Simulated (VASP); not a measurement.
# WS2 in VASP: settings compared

WS2 is run at these levels: r2SCAN, HSE06; tasks: single point.

Everything below comes from runs of VASP 6.6.1. Logs are shortened: lines on timing, memory, paths and dates and some standing lists are left out, and cuts for length are marked.

### Step 1. The cell of the first run

The cell holds a slab with vacuum, 3 atoms: a = 3.149 Å, b = 3.149 Å, c = 30.833 Å, α = 90.00°, β = 90.00°, γ = 120.00°.

### Step 2. Single point, r2SCAN, non-collinear spin, zero start, spin-orbit coupling (strain -1.0%)

File POSCAR:

```
WS2
1.0
    3.1485079199      0.0000000000      0.0000000000
   -1.5742539599      2.7266878426      0.0000000000
    0.0000000000      0.0000000000     30.8325707176
W S
1 2
Direct
    0.3333333333      0.6666666667      0.2918991116
    0.6666666667      0.3333333333      0.3428284563
    0.6666666667      0.3333333333      0.2409697669
```

File INCAR.step1:

```
SYSTEM = WS2
  PREC = Accurate
  ENCUT = 520
  ISMEAR = 0
  SIGMA = 0.01
  LREAL = .FALSE.
  LASPH = .TRUE.
  NELM = 150
  MAGMOM = 0 0 0 0 0 0 0 0 0
  LSORBIT = .TRUE.
  GGA_COMPAT = .FALSE.
  LMAXMIX = 4
  LDIPOL = .TRUE.
  IDIPOL = 3
  DIPOL = 0.5 0.5 0.292
  NBANDS = 39
  GGA = PE
  ALGO = Normal
  EDIFF = 1E-4
  LWAVE = .TRUE.
  LCHARG = .FALSE.
```

File INCAR.step2:

```
SYSTEM = WS2
  PREC = Accurate
  ENCUT = 520
  EDIFF = 1E-6
  ISMEAR = 0
  SIGMA = 0.01
  LREAL = .FALSE.
  LASPH = .TRUE.
  NELM = 150
  ALGO = Normal
  ISIF = 2
  LWAVE = .FALSE.
  LCHARG = .FALSE.
  MAGMOM = 0 0 0 0 0 0 0 0 0
  LORBIT = 11
  LSORBIT = .TRUE.
  GGA_COMPAT = .FALSE.
  LORBMOM = .TRUE.
  LMAXMIX = 4
  LDIPOL = .TRUE.
  IDIPOL = 3
  DIPOL = 0.5 0.5 0.292
  METAGGA = R2SCAN
  LMIXTAU = .TRUE.
  NBANDS = 39
  ISTART = 1
```

File KPOINTS:

```
Automatic mesh
0
G
  12 12 1
  0 0 0
```

Potentials or basis: VASP PAW PBE potentials, release 64 (W_sv, S).

On the command line:

```console
$ cat potpaw_PBE.64/W_sv/POTCAR potpaw_PBE.64/S/POTCAR > POTCAR
$ cp INCAR.step1 INCAR
$ mpirun -np 1 vasp_ncl > vasp.out
$ cp INCAR.step2 INCAR
$ mpirun -np 1 vasp_ncl > vasp.out
```

OUTCAR:

```text
SYSTEM = WS2
   PREC = Accurate
   ENCUT = 520
   EDIFF = 1E-6
   ISMEAR = 0
   LREAL = .FALSE.
   LASPH = .TRUE.
   NELM = 150
   ISIF = 2
   LORBIT = 11
   LSORBIT = .TRUE.
   METAGGA = R2SCAN
   ISTART = 1

 ion  position               nearest neighbor table
   1  0.333  0.667  0.292-   2 2.40   3 2.40   2 2.40   3 2.40   2 2.40   3 2.40
   2  0.667  0.333  0.343-   1 2.40   1 2.40   1 2.40
   3  0.667  0.333  0.241-   1 2.40   1 2.40   1 2.40

  LATTYP: Found a hexagonal cell.
 ALAT       =     3.1485079199
 C/A-ratio  =     9.7927562839

  Lattice vectors:

 A1 = (   3.1485079199,   0.0000000000,   0.0000000000)
 A2 = (  -1.5742539599,   2.7266878426,   0.0000000000)
 A3 = (   0.0000000000,   0.0000000000,  30.8325707176)

Analysis of symmetry for initial positions (statically):
=====================================================================
 Subroutine PRICEL returns:
 Original cell was already a primitive cell.

 Routine SETGRP: Setting up the symmetry group for a
 hexagonal supercell.

 Subroutine GETGRP returns: Found 12 space group operations
 (whereof  6 operations were pure point group operations)
 out of a pool of 24 trial point group operations.

The static configuration has the point symmetry C_3v.
 The point group associated with its full space group is D_3h.

Analysis of symmetry for dynamics (positions and initial velocities):
=====================================================================
 Subroutine PRICEL returns:
 Original cell was already a primitive cell.

 Routine SETGRP: Setting up the symmetry group for a
 hexagonal supercell.

 Subroutine GETGRP returns: Found 12 space group operations
 (whereof  6 operations were pure point group operations)
 out of a pool of 24 trial point group operations.

The dynamic configuration has the point symmetry C_3v.
 The point group associated with its full space group is D_3h.

Analysis of structural, dynamic, and magnetic symmetry:
=====================================================================
 Subroutine PRICEL returns:
 Original cell was already a primitive cell.

 Routine SETGRP: Setting up the symmetry group for a
 hexagonal supercell.

 Subroutine GETGRP returns: Found 12 space group operations
 (whereof  6 operations were pure point group operations)
 out of a pool of 24 trial point group operations.

The overall configuration has the point symmetry C_3v.
 The point group associated with its full space group is D_3h.

 Subroutine INISYM returns: Found 12 space group operations
[... 1172 lines left out ...]
      1.57425      0.90890      7.42972        -0.000000      0.000000     -0.048983
 -----------------------------------------------------------------------------------
    total drift:                               -0.000000      0.000000      0.000030

  FREE ENERGIE OF THE ION-ELECTRON SYSTEM (eV)
  ---------------------------------------------------
  free  energy   TOTEN  =       -70.7552924844 eV

  energy  without entropy=      -70.7552924844  energy(sigma->0) =      -70.75529248

 vacuum level on the upper side and lower side of the slab         2.519         2.520

 orbital moment (x)

 # of ion     p       d       tot
 ----------------------------------------
  1         0.000   0.000   0.000
  2        -0.000   0.000  -0.000
  3         0.000   0.000   0.000
 ----------------------------------------
            0.000   0.000   0.000

 orbital moment (y)

 # of ion     p       d       tot
 ----------------------------------------
  1        -0.000   0.000   0.000
  2        -0.000   0.000  -0.000
  3         0.000   0.000   0.000
 ----------------------------------------
            0.000   0.000   0.000

 orbital moment (z)

 # of ion     p       d       tot
 ----------------------------------------
  1         0.000  -0.000  -0.000
  2         0.000   0.000   0.000
  3         0.000   0.000   0.000
 ----------------------------------------
            0.000  -0.000  -0.000

 Spin-Orbit-Coupling matrix elements

 Ion:    1  E_soc:     -1.4354977
 l=   1
     0.0000000    -0.2127527    -0.2137555
    -0.2127527     0.0000000    -0.2127527
    -0.2137555    -0.2127527     0.0000000
 l=   2
     0.0000000    -0.0049581     0.0000000    -0.0049581    -0.0221703
    -0.0049581     0.0000000    -0.0161389    -0.0042076    -0.0049581
     0.0000000    -0.0161389     0.0000000    -0.0161389     0.0000000
    -0.0049581    -0.0042076    -0.0161389     0.0000000    -0.0049581
    -0.0221703    -0.0049581     0.0000000    -0.0049581     0.0000000
 l=   3
     0.0000000     0.0000000     0.0000000     0.0000000     0.0000000     0.0000000     0.0000000
     0.0000000     0.0000000     0.0000000     0.0000000     0.0000000     0.0000000     0.0000000
     0.0000000     0.0000000     0.0000000     0.0000000     0.0000000     0.0000000     0.0000000
     0.0000000     0.0000000     0.0000000     0.0000000     0.0000000     0.0000000     0.0000000
[... 29 lines left out ...]
 l=   2
     0.0000000     0.0000000     0.0000000     0.0000000     0.0000000
     0.0000000     0.0000000     0.0000000     0.0000000     0.0000000
     0.0000000     0.0000000     0.0000000     0.0000000     0.0000000
     0.0000000     0.0000000     0.0000000     0.0000000     0.0000000
     0.0000000     0.0000000     0.0000000     0.0000000     0.0000000
 l=   3
     0.0000000     0.0000000     0.0000000     0.0000000     0.0000000     0.0000000     0.0000000
     0.0000000     0.0000000     0.0000000     0.0000000     0.0000000     0.0000000     0.0000000
     0.0000000     0.0000000     0.0000000     0.0000000     0.0000000     0.0000000     0.0000000
     0.0000000     0.0000000     0.0000000     0.0000000     0.0000000     0.0000000     0.0000000
     0.0000000     0.0000000     0.0000000     0.0000000     0.0000000     0.0000000     0.0000000
     0.0000000     0.0000000     0.0000000     0.0000000     0.0000000     0.0000000     0.0000000
     0.0000000     0.0000000     0.0000000     0.0000000     0.0000000     0.0000000     0.0000000

 total charge

# of ion       s       p       d       tot
------------------------------------------
    1        2.314   6.344   3.380  12.039
    2        1.350   2.395   0.000   3.745
    3        1.350   2.395   0.000   3.745
--------------------------------------------------
tot          5.015  11.134   3.380  19.529

 magnetization (x)

# of ion       s       p       d       tot
------------------------------------------
    1       -0.000   0.000   0.000   0.000
    2        0.000   0.000   0.000   0.000
    3        0.000   0.000   0.000   0.000
--------------------------------------------------
tot         -0.000   0.000   0.000   0.000

 magnetization (y)

# of ion       s       p       d       tot
------------------------------------------
    1        0.000   0.000   0.000   0.000
    2        0.000   0.000   0.000   0.000
    3        0.000   0.000   0.000   0.000
--------------------------------------------------
tot          0.000   0.000   0.000   0.000

 magnetization (z)

# of ion       s       p       d       tot
------------------------------------------
    1       -0.000   0.000   0.000   0.000
    2        0.000  -0.000   0.000  -0.000
    3        0.000  -0.000   0.000  -0.000
--------------------------------------------------
tot          0.000  -0.000   0.000  -0.000
```

OUTCAR.step1:

```text
SYSTEM = WS2
   PREC = Accurate
   ENCUT = 520
   ISMEAR = 0
   LREAL = .FALSE.
[... 1310 lines left out ...]
     0.0000000     0.0000000     0.0000000     0.0000000     0.0000000     0.0000000     0.0000000
     0.0000000     0.0000000     0.0000000     0.0000000     0.0000000     0.0000000     0.0000000
     0.0000000     0.0000000     0.0000000     0.0000000     0.0000000     0.0000000     0.0000000
     0.0000000     0.0000000     0.0000000     0.0000000     0.0000000     0.0000000     0.0000000
     0.0000000     0.0000000     0.0000000     0.0000000     0.0000000     0.0000000     0.0000000
     0.0000000     0.0000000     0.0000000     0.0000000     0.0000000     0.0000000     0.0000000

=======================================================================

 ========================================================
```

OSZICAR.step1:

```text
N       E                     dE             d eps       ncg     rms          rms(c)
DAV:   1     0.220882392530E+03    0.22088E+03   -0.12247E+04  2922   0.101E+03
DAV:   2    -0.120441850111E+01   -0.22209E+03   -0.21198E+03  3471   0.241E+02
DAV:   3    -0.251293367893E+02   -0.23925E+02   -0.23754E+02  3230   0.782E+01
DAV:   4    -0.257538717282E+02   -0.62453E+00   -0.62094E+00  3130   0.146E+01
DAV:   5    -0.257690990867E+02   -0.15227E-01   -0.15218E-01  3175   0.244E+00    0.275E+01
DAV:   6    -0.245988580168E+02    0.11702E+01   -0.37647E+00  2819   0.174E+01    0.117E+01
DAV:   7    -0.244869306487E+02    0.11193E+00   -0.10766E+00  2829   0.760E+00    0.488E+00
DAV:   8    -0.244127301277E+02    0.74201E-01   -0.17914E-01  2858   0.392E+00    0.142E+00
DAV:   9    -0.244128252155E+02   -0.95088E-04   -0.29582E-02  3174   0.112E+00    0.847E-01
DAV:  10    -0.244107402684E+02    0.20849E-02   -0.34485E-03  3071   0.452E-01    0.436E-01
DAV:  11    -0.244098976580E+02    0.84261E-03   -0.20580E-03  2997   0.380E-01    0.598E-02
DAV:  12    -0.244097647476E+02    0.13291E-03   -0.22800E-04  2778   0.115E-01    0.321E-02
DAV:  13    -0.244097267839E+02    0.37964E-04   -0.45541E-05  2181   0.434E-02
   1 F= -.24409727E+02 E0= -.24409727E+02  d E =0.000000E+00  mag=     0.0000     0.0000    -0.0000
```

Wall time 55 min (1 thread of Intel Xeon Platinum 8488C (Sapphire Rapids), shared host); peak memory 1.3 GiB.

Results:

- Free energy: -70.7553 eV
- Largest force: 0.049 eV/Å
- Net moment: 0.00 μB per cell
- Valence electrons inside the program's atomic spheres: W 12.04; S 3.75

Forces in eV/Å, atoms in the order of the input:
```
W    0.000  0.000  0.000
S    0.000  0.000  0.049
S    0.000  0.000 -0.049
```

Moments on the atoms (μB; x, y, z):
```
W   0.00 0.00 0.00
S   0.00 0.00 0.00
S   0.00 0.00 0.00
```

Caveat: the cell differs from its parent crystal (strain -1.0%); the PAW data sets were made with another functional, which shifts forces and pressure a little.

### Step 3. Single point, HSE06 (strain -1.0%)

POSCAR is that of step 2.

File INCAR.step1:

```
SYSTEM = WS2
PREC = Accurate ; ENCUT = 520
EDIFF = 1E-5 ; ISMEAR = 0
SIGMA = 0.01 ; LREAL = .False.
LASPH = .True. ; NELM = 80
ALGO = Normal ; ISIF = 2
LWAVE = .True. ; LCHARG = .False.
LDIPOL = .True. ; IDIPOL = 3
DIPOL = 0.5 0.5 0.292 ; NBANDS = 20
GGA = PE
```

File INCAR.step2:

```
SYSTEM = WS2
PREC = Accurate ; ENCUT = 520
EDIFF = 1E-6 ; ISMEAR = 0
SIGMA = 0.01 ; LREAL = .False.
LASPH = .True. ; NELM = 80
ALGO = Normal ; ISIF = 2
LWAVE = .False. ; LCHARG = .False.
LDIPOL = .True. ; IDIPOL = 3
DIPOL = 0.5 0.5 0.292 ; GGA = PE
LHFCALC = .True. ; HFSCREEN = 0.2079
PRECFOCK = Normal ; NBANDS = 20
ISTART = 1
```

File KPOINTS:

```
Automatic mesh
0
Gamma
  6 6 1
  0 0 0
```

Potentials or basis: VASP PAW PBE potentials, release 64 (W_sv, S).

On the command line:

```console
$ cat potpaw_PBE.64/W_sv/POTCAR potpaw_PBE.64/S/POTCAR > POTCAR
$ cp INCAR.step1 INCAR
$ mpirun -np 1 vasp_std > vasp.out
$ cp INCAR.step2 INCAR
$ mpirun -np 1 vasp_std > vasp.out
```

Wall time 21 min (1 thread of AMD EPYC 7R13 (Zen 3), shared host); peak memory 0.48 GiB.

Results (log left out):

| Item | Value |
| --- | --- |
| Free energy | -28.1177 eV |
| Largest force | 0.256 eV/Å |
| Band gap on the k mesh | 2.45 eV, direct |

Forces on the atoms (eV/Å):
```
W    0.000  0.000  0.000
S    0.000  0.000 -0.256
S    0.000  0.000  0.256
```

Levels at points of the mesh, in eV from the valence-band top:
```
           k point  band 11  band 12  band 13  band 14  band 15  band 16
(0.00, 0.00, 0.00)    -1.80    -1.80    -0.18     3.70     3.70     3.82
(0.50, 0.00, 0.00)    -2.63    -1.47    -1.18     3.70     4.14     4.92
```

Caveat: the cell differs from its parent crystal (strain -1.0%); the PAW data sets were made with another functional, which shifts forces and pressure a little; spin-orbit coupling is left out, which moves the levels of the heavy elements.
